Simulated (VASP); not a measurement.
# GaP in VASP: a series of runs, part 2 of 2

VASP 6.6.1. The steps go on from the part before.

**5. Single point, PBE+D3(BJ)**

Input file INCAR:

```
SYSTEM = GaP
PREC     = Accurate       ! precision mode
ENCUT    = 400            ! plane-wave cutoff, eV
EDIFF    = 1E-6           ! SCF threshold, eV
ISMEAR   = 0              ! smearing method
SIGMA    = 0.05           ! smearing width, eV
LREAL    = .FALSE.        ! projectors in reciprocal space
LASPH    = .TRUE.         ! aspherical terms in the spheres
NELM     = 120            ! most SCF steps
ALGO     = Normal         ! electronic algorithm
ISIF     = 2              ! what is computed and relaxed
LWAVE    = .FALSE.        ! write WAVECAR
LCHARG   = .FALSE.        ! write CHGCAR
LDIPOL   = .TRUE.       
IDIPOL   = 3            
DIPOL    = 0.5 0.5 0.409
GGA      = PE             ! functional
IVDW     = 12             ! dispersion correction
NBANDS   = 26             ! bands
GGA_COMPAT= .FALSE.      
NELMDL   = -8
```

Input file KPOINTS:

```
Automatic mesh
0
G
  9 9 1
  0 0 0
```

Input file POSCAR:

```
GaP
1.0
    3.8810979877      0.0000000000      0.0000000000
   -1.9405489939      3.3611294519      0.0000000000
    0.0000000000      0.0000000000     18.2908083458
Ga P
2 2
Direct
    0.3333333333      0.6666666667      0.2676428554
    0.6666666667      0.3333333333      0.5713694085
    0.6666666667      0.3333333333      0.2460252119
    0.3333333333      0.6666666667      0.5497517651
```

Potentials or basis: VASP PAW PBE potentials, release 64 (Ga_d, P).

On the command line:

```bash
$ cat potpaw_PBE.64/Ga_d/POTCAR potpaw_PBE.64/P/POTCAR > POTCAR
$ mpirun -np 1 vasp_std > vasp.out
```

OUTCAR:

```text
SYSTEM = GaP
   PREC = Accurate
   ENCUT = 400
   EDIFF = 1E-6
   ISMEAR = 0
   LREAL = .FALSE.
   LASPH = .TRUE.
   NELM = 120
   ISIF = 2
   GGA = PE
   IVDW = 12
   NELMDL = -8
 IVDW          = 12

 ion  position               nearest neighbor table
   1  0.333  0.667  0.268-   3 2.28   3 2.28   3 2.28
   2  0.667  0.333  0.571-   4 2.28   4 2.28   4 2.28
   3  0.667  0.333  0.246-   1 2.28   1 2.28   1 2.28
   4  0.333  0.667  0.550-   2 2.28   2 2.28   2 2.28

  LATTYP: Found a hexagonal cell.
 ALAT       =     3.8810979877
 C/A-ratio  =     4.7127922057

  Lattice vectors:

 A1 = (   3.8810979877,   0.0000000000,   0.0000000000)
 A2 = (  -1.9405489939,   3.3611294519,   0.0000000000)
 A3 = (   0.0000000000,   0.0000000000,  18.2908083458)

Analysis of symmetry for initial positions (statically):
=====================================================================
 Subroutine PRICEL returns:
 Original cell was already a primitive cell.

 Routine SETGRP: Setting up the symmetry group for a
 hexagonal supercell.

 Subroutine GETGRP returns: Found  6 space group operations
[... 163 lines left out ...]
 fundamental gap:      0.9561995804
 Fermi energy:        -1.4685745315

 k-point     1 :       0.0000    0.0000    0.0000
  band No.  band energies     occupation
      1     -17.0178      2.00000
      2     -16.8840      2.00000
      3     -16.8840      2.00000
      4     -16.8234      2.00000
      5     -16.8234      2.00000
      6     -16.2015      2.00000
[... 337 lines left out ...]
     25       5.3072      0.00000
     26       5.3357      0.00000

------------------------ aborting loop because EDIFF is reached ----------------------------------------

 vacuum level on the upper side and lower side of the slab       (xc-potential included)        -0.939         0.602

 Edisp (eV)   -0.58361

 E8    (eV) :    -0.2527

  FORCE on cell =-STRESS in cart. coord.  units (eV):
  Direction    XX          YY          ZZ          XY          YZ          ZX
  --------------------------------------------------------------------------------------
  -------------------------------------------------------------------------------------
  Total      -0.20531    -0.20531    -0.41973     0.00000     0.00000    -0.00000
  in kB      -1.37860    -1.37860    -2.81840     0.00000     0.00000    -0.00000
  external pressure =       -1.86 kB  Pullay stress =        0.00 kB

 VOLUME and BASIS-vectors are now :
 -----------------------------------------------------------------------------
  energy-cutoff  :      400.00
  volume of cell :      238.60
      direct lattice vectors                 reciprocal lattice vectors
     3.881097988  0.000000000  0.000000000     0.257659045  0.148759519  0.000000000
    -1.940548994  3.361129452  0.000000000     0.000000000  0.297519038  0.000000000
     0.000000000  0.000000000 18.290808346     0.000000000  0.000000000  0.054672269

 POSITION                                       TOTAL-FORCE (eV/Angst)
 -----------------------------------------------------------------------------------
     -0.00000      2.24075      4.89540         0.000000      0.000000      0.041606
      1.94055      1.12038     10.45081         0.000000      0.000000     -0.020826
      1.94055      1.12038      4.50000        -0.000000      0.000000      0.014169
     -0.00000      2.24075     10.05540        -0.000000      0.000000     -0.034949
 -----------------------------------------------------------------------------------
    total drift:                               -0.000001     -0.000002     -0.001345

  FREE ENERGIE OF THE ION-ELECTRON SYSTEM (eV)
  ---------------------------------------------------
  free  energy   TOTEN  =       -17.1115405986 eV

  energy  without entropy=      -17.1115405986  energy(sigma->0) =      -17.11154060

 vacuum level on the upper side and lower side of the slab         2.286         3.911
```

OSZICAR:

```text
N       E                     dE             d eps       ncg     rms          rms(c)
DAV:   1     0.203523337488E+03    0.20352E+03   -0.14500E+04   672   0.114E+03
DAV:   2     0.579312888046E+01   -0.19773E+03   -0.18876E+03   754   0.274E+02
DAV:   3    -0.165033900547E+02   -0.22297E+02   -0.22156E+02   774   0.993E+01
[... 16 lines left out ...]
DAV:  20    -0.165278904001E+02   -0.92983E-04   -0.52468E-06   544   0.978E-03    0.332E-03
DAV:  21    -0.165279221841E+02   -0.31784E-04   -0.19470E-06   580   0.534E-03    0.124E-03
DAV:  22    -0.165279305593E+02   -0.83752E-05   -0.66053E-07   524   0.307E-03    0.625E-04
DAV:  23    -0.165279318829E+02   -0.13236E-05   -0.12133E-07   566   0.157E-03    0.459E-04
DAV:  24    -0.165279320838E+02   -0.20095E-06   -0.24769E-08   532   0.932E-04
   1 F= -.17111541E+02 E0= -.17111541E+02  d E =-.120070E-10
```

It took 1.9 min on 1 thread of Intel Xeon 6975P-C (Granite Rapids), shared host; peak memory 0.31 GiB.

What came out:

* Free energy: -17.1115 eV
* Largest force: 0.042 eV/Å
* Band gap on the k mesh: 0.96 eV, indirect (least direct gap 1.38 eV)
* Dispersion energy per atom: -0.146 eV

Forces in eV/Å, atoms in the order of the input:
```
Ga   0.000  0.000  0.042
Ga   0.000  0.000 -0.021
P    0.000  0.000  0.014
P    0.000  0.000 -0.035
```

Levels at points of the mesh, in eV from the valence-band top:
| k point | band 15 | band 16 | band 17 | band 18 | band 19 | band 20 | band 21 | band 22 |
| --- | --- | --- | --- | --- | --- | --- | --- | --- |
| (0.00, 0.00, 0.00) | -1.24 | -1.24 | -0.42 | -0.42 | 0.96 | 1.77 | 2.95 | 4.04 |
